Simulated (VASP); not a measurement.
# Hf8HO16 (a cell with a defect) in VASP: further runs, part 2 of 2

VASP 6.6.1.

## Step 3: Single point, PBE, collinear spin

File INCAR:

```
PREC = Accurate
ENCUT = 520
EDIFF = 1E-6
ISMEAR = 0
SIGMA = 0.01
LREAL = F
LASPH = T
NELM = 200
ALGO = Normal
ISIF = 2
LWAVE = F
LCHARG = F
ISPIN = 2
MAGMOM = 0.03 0 0.02 0.02 0.01 0.09 0.13 0.01 0 0.01 0.01 0.01 0.03 0 0 0.01 0 0.01 0 0 0 0 0 0 0
LORBIT = 11
NUPDOWN = 1.0
LMAXMIX = 4
GGA = PE
NBANDS = 110
GGA_COMPAT = F
```

File KPOINTS:

```
Automatic mesh
0
Gamma
  1 1 1
  0.25 0.25 0.25
```

File POSCAR:

```
Hf8HO16
1.0
   -0.8929106200      5.2124939800      5.2775973300
    4.2687115500      0.0000000000      5.2725637200
    5.1616221700      5.2124939800     -0.0050336100
Hf O H
8 16 1
Direct
    0.4391367760      0.2655872597      0.0077931136
    0.9434346532      0.7634603724      0.5012232438
    0.0007961116      0.7795140703      0.9381979434
    0.5074427093      0.2711417500      0.4429605081
    0.0532095164      0.2347844668      0.4801025701
    0.5522354179      0.7366518643      0.9644959574
    0.4758320506      0.7180303402      0.5792584182
    0.9867557038      0.2168655535      0.0473703668
    0.1280729377      0.8440318388      0.6005188262
    0.6172353690      0.3527571695      0.1102775813
    0.0978680280      0.4143666360      0.1296943694
    0.5974230986      0.9208827561      0.6352874586
    0.3288822911      0.6761826968      0.9049523052
    0.8554734289      0.1596564498      0.3906882115
    0.3870376542      0.0835789287      0.3671331165
    0.8895478648      0.5826575200      0.8537653243
    0.2971406433      0.0281698229      0.0411052149
    0.8045290973      0.5403018811      0.5125508633
    0.0367906079      0.1300993566      0.7927121156
    0.5675875922      0.6209210587      0.2944474521
    0.1996630444      0.4791297098      0.4422375332
    0.6902342261      0.9753428565      0.9465248356
    0.4466526822      0.3852647503      0.6921852308
    0.9383807888      0.8902310946      0.1902245007
    0.7163683509      0.5597022762      0.2972745825
```

Potentials or basis: VASP PAW PBE potentials, release 64 (Hf_pv, O, H).

Launch:

```sh
$ cat potpaw_PBE.64/Hf_pv/POTCAR potpaw_PBE.64/O/POTCAR potpaw_PBE.64/H/POTCAR > POTCAR
$ mpirun -np 1 vasp_std > vasp.out
```

It took 6.8 min on 1 thread of Intel Xeon (Emerald Rapids), shared host; peak memory 0.55 GiB.

Results (log left out):

| Property | Result |
| --- | --- |
| Free energy | -244.7914 eV |
| Pressure | -1.9 GPa |
| Largest force | 0.307 eV/Å |
| Net moment | 1.00 μB per cell |
| Site moments | Hf +0.08, +0.01, +0.04, +0.05, +0.03, +0.18, +0.26 (each value once); O -0.00, +0.01, +0.00, +0.02 (each value once); H +0.00 μB |
| Valence electrons inside the program's atomic spheres | Hf 8.30, 8.34, 8.37, 8.36, 8.35 (each value once); O 5.08, 5.09, 5.11, 5.10, 5.17 (each value once); H 0.72 |

Forces in eV/Å, atoms in the order of the input:
```
Hf  -0.056 -0.048  0.080
Hf  -0.036 -0.091  0.031
Hf  -0.077  0.060  0.292
Hf   0.050 -0.128  0.014
Hf   0.063  0.071 -0.001
Hf   0.121 -0.029  0.009
Hf   0.121 -0.098 -0.052
Hf  -0.060 -0.056 -0.124
O    0.030 -0.041 -0.016
O   -0.090  0.101  0.016
O   -0.029 -0.041 -0.010
O   -0.143  0.094 -0.070
O    0.037  0.003  0.036
O   -0.040  0.026  0.102
O    0.036  0.008 -0.011
O    0.175 -0.004 -0.044
O   -0.003  0.045  0.029
O   -0.004  0.093  0.041
O    0.009 -0.075 -0.012
O   -0.036 -0.114 -0.055
O    0.045 -0.041 -0.096
O   -0.055 -0.047 -0.145
O   -0.005  0.138 -0.046
O   -0.063  0.098  0.012
H    0.009  0.077  0.021
```

Stress tensor (GPa, compression positive):
```
-1.56  0.01 -1.55
 0.01 -0.51 -0.22
-1.55 -0.22 -3.74
```

Caveat: the k points lie up to 0.55 Å⁻¹ apart; spin-orbit coupling is left out, which moves the levels of the heavy elements; the total moment is fixed, so each spin has its own Fermi level and the state may be an excited one.

## Step 4: Single point, PBE, collinear spin

File INCAR:

```
PREC     = Accurate       # precision mode
ENCUT    = 520            # plane-wave cutoff, eV
EDIFF    = 1E-6           # SCF threshold, eV
ISMEAR   = -1             # smearing method
SIGMA    = 0.01           # smearing width, eV
LREAL    = False          # projectors in reciprocal space
LASPH    = True           # aspherical terms in the spheres
NELM     = 200            # most SCF steps
ALGO     = Normal         # electronic algorithm
ISIF     = 2              # what is computed and relaxed
LWAVE    = False          # write WAVECAR
LCHARG   = False          # write CHGCAR
ISPIN    = 2              # spin polarisation
MAGMOM   = 0.04 0 0.02 0.01 0.02 0.08 0.13 0.01 0 0.01 0 0.01 0.04 0 0.01 0 0 0.01 0 0 0 0 0 0 0 # initial moments
LORBIT   = 11             # projections on sites
NUPDOWN  = 1.0            # fixed moment
LMAXMIX  = 4              # l up to which the mixer works
GGA      = PE             # functional
NBANDS   = 110            # bands
GGA_COMPAT= False
```

File KPOINTS:

```
regular mesh
0
Gamma
  1 1 1
```

Edit POSCAR of step 3 so:

```diff
@@ -2,5 +2,5 @@
 1.0
-   -0.8929106200      5.2124939800      5.2775973300
-    4.2687115500      0.0000000000      5.2725637200
-    5.1616221700      5.2124939800     -0.0050336100
+   -0.8929106187      5.2124939765      5.2775973300
+    4.2687115496      0.0000000000      5.2725637241
+    5.1616221682      5.2124939765     -0.0050336059
 Hf O H
```

Launch:

```sh
$ cat potpaw_PBE.64/Hf_pv/POTCAR potpaw_PBE.64/O/POTCAR potpaw_PBE.64/H/POTCAR > POTCAR
$ mpirun -np 1 vasp_gam > vasp.out
```

Run time: 1.7 min. Hardware: 1 thread of Intel Xeon 8481C, shared host; peak memory 0.5 GiB.

Results (log left out):

```
Free energy                                           : -244.1224 eV
Pressure                                              : -1.4 GPa
Largest force                                         : 0.466 eV/Å
Net moment                                            : 1.00 μB per cell
Site moments                                          : Hf +0.08, +0.01, +0.04, +0.03, +0.17, +0.25 (each value once); O -0.00, +0.01, +0.00, +0.02 (each value once); H +0.01 μB
Valence electrons inside the program's atomic spheres : Hf 8.30, 8.33, 8.37, 8.36, 8.35 (each value once); O 5.09, 5.11, 5.10, 5.08, 5.17 (each value once); H 0.72
```

Forces in eV/Å, atoms in the order of the input:
```
Hf  -0.055 -0.138  0.187
Hf   0.064 -0.133  0.091
Hf  -0.272  0.082  0.203
Hf  -0.087 -0.123  0.141
Hf  -0.012  0.088 -0.076
Hf  -0.283  0.013  0.073
Hf   0.218  0.157  0.013
Hf   0.043  0.105 -0.123
O    0.078  0.136 -0.056
O    0.078  0.152 -0.050
O   -0.136 -0.001  0.058
O   -0.306  0.102 -0.115
O    0.144 -0.139  0.068
O   -0.019 -0.176 -0.006
O    0.179 -0.053 -0.077
O    0.414 -0.141 -0.160
O    0.070  0.026 -0.077
O    0.004 -0.054 -0.084
O   -0.075 -0.052  0.245
O   -0.121 -0.094  0.038
O   -0.095  0.032  0.161
O   -0.030 -0.115  0.012
O    0.154  0.100 -0.313
O    0.063  0.081 -0.192
H   -0.019  0.144  0.037
```

Stress tensor (GPa, compression positive):
```
-1.45 -0.02 -0.61
-0.02  0.24 -0.34
-0.61 -0.34 -3.06
```

Caveat: the k points lie up to 1.11 Å⁻¹ apart, too coarse for converged energies, forces and pressures; spin-orbit coupling is left out, which moves the levels of the heavy elements; the total moment is fixed, so each spin has its own Fermi level and the state may be an excited one.

## Step 5: Single point, PBE

File INCAR:

```
PREC = Accurate
ENCUT = 520
EDIFF = 1E-6
ISMEAR = -1
SIGMA = 0.01
LREAL = F
LASPH = T
NELM = 120
ALGO = Normal
ISIF = 2
LWAVE = F
LCHARG = F
GGA = PE
NBANDS = 106
NELECT = 178.0
GGA_COMPAT = F
```

KPOINTS is that of step 4.

File POSCAR:

```
Hf8HO16
1.0
   -0.8929106187      5.2124939765      5.2775973300
    4.2687115496      0.0000000000      5.2725637241
    5.1616221682      5.2124939765     -0.0050336059
Hf O H
8 16 1
Direct
    0.4392371151      0.2721562633      0.0073085314
    0.9342040964      0.7684199155      0.5130885832
   -0.0067111352      0.7701454910      0.9570360242
    0.4942993867      0.2826572972      0.4470184584
    0.0427587048      0.2348235251      0.4927498338
    0.5635612535      0.7336679676      1.0034102827
    0.4733660051      0.7235572557      0.5641931935
    0.9843690888      0.2235972733      0.0524929415
    0.1179982376      0.8456408848      0.6147768794
    0.6287132076      0.3439380962      0.1150732345
    0.1150817663      0.4058589203      0.1305994131
    0.6012174396      0.9202691839      0.6306629126
    0.3649844449      0.6546192074      0.8961125077
    0.8567902098      0.1629250378      0.3908728913
    0.3838948421      0.0835904065      0.3680733224
    0.8955508545      0.5725309613      0.8360322099
    0.2986429478      0.0348982629      0.0343639669
    0.7863210445      0.5333401328      0.5334140545
    0.0339463433      0.1229933927      0.8037295449
    0.4735202597      0.6437546156      0.3240837205
    0.1808412626      0.4648583182      0.4591874468
    0.6916127109      0.9893166340      0.9361209416
    0.4406722072      0.3817634097      0.6993788653
    0.9466877218      0.8823437938      0.1964297957
    0.7877935144      0.6206027700      0.1482390209
```

Launch:

```sh
$ cat potpaw_PBE.64/Hf_pv/POTCAR potpaw_PBE.64/O/POTCAR potpaw_PBE.64/H/POTCAR > POTCAR
$ mpirun -np 1 vasp_gam > vasp.out
```

Run time: 91 s. Hardware: 1 thread of AMD EPYC (Zen 3), shared host; peak memory 0.34 GiB.

It converged, with:

- Free energy: -239.7612 eV
- Largest force: 0.308 eV/Å

Forces on the atoms (eV/Å):
```
Hf   0.073 -0.158  0.058
Hf   0.196 -0.001  0.196
Hf  -0.052  0.052  0.091
Hf  -0.041  0.102  0.035
Hf  -0.026  0.160 -0.034
Hf   0.126  0.224 -0.083
Hf   0.176  0.046 -0.049
Hf   0.189  0.080 -0.028
O    0.073  0.014 -0.007
O    0.171  0.072 -0.038
O   -0.161  0.074  0.084
O   -0.221  0.131  0.136
O   -0.209 -0.172  0.008
O   -0.187 -0.098  0.141
O    0.150 -0.188  0.019
O    0.046 -0.173 -0.211
O    0.115  0.077 -0.147
O    0.020  0.025 -0.149
O   -0.045 -0.033  0.177
O   -0.188 -0.129  0.143
O   -0.134 -0.130  0.099
O   -0.226 -0.101  0.031
O    0.077  0.038 -0.195
O    0.024  0.053 -0.303
H    0.054  0.035  0.027
```

Levels at points of the mesh, in eV from the Fermi level:
| k point | band 87 | band 88 | band 89 | band 90 | band 91 | band 92 |
| --- | --- | --- | --- | --- | --- | --- |
| (0.00, 0.00, 0.00) | -1.29 | -1.10 | -0.35 | 3.27 | 3.54 | 3.76 |

Caveat: the k points lie up to 1.11 Å⁻¹ apart, too coarse for converged energies, forces and pressures; the cell carries a net charge on a neutralising background, which shifts energy and pressure; the cell is charged against a uniform background, so pressure and absolute levels hang on convention; spin-orbit coupling is left out, which moves the levels of the heavy elements.
